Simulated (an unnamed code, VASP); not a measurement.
One calculation of Sn, two programs

```
Sn
1.0
    -1.82458    1.82480    2.25419
     1.82458   -1.82480    2.25419
     1.82458    1.82480   -2.25419
Sn
1
Direct
  0.00000 0.00000 0.00000
```

Alike in both runs: task single point; functional PBE; dispersion D3(BJ); k mesh 24 × 24 × 24; occupations gaussian, width 0.15 eV; no spin polarisation.

|  | VASP | unnamed code |
| --- | --- | --- |
| version | VASP 6.6.1 | unnamed code |
| potentials or method | VASP PAW PBE potentials, release 64 (Sn_d) | scalar-relativistic, plane waves, PAW |
| plane-wave cutoff (eV) | 500 | 420 |
| valence electrons in the cell | 14 | 14 |

|  | VASP | unnamed code | unnamed code less VASP |
| --- | --- | --- | --- |
| gap on the k mesh at the Fermi level (eV) | none | none | - |
| pressure (GPa) | -4.7 | -4.7 | +0.05 |
| traceless stress, the component that is largest in VASP (GPa) | 0.21 | 0.22 | +0.004 |

A gap of «none» marks a metal or a gap that the smearing closes.

Time and hardware:

- unnamed code: 13 s of wall time on 2 threads of an Arm Neoverse V2, started by `dft run input.yaml --threads 2 --pin off --max-ram 5120MiB --backend cpu --events-out ev --progress --plain --runs-dir out`.

Each run was timed once on a host shared with other jobs, which can slow it. A time includes anything else that the run computed. The unnamed code was a development build.
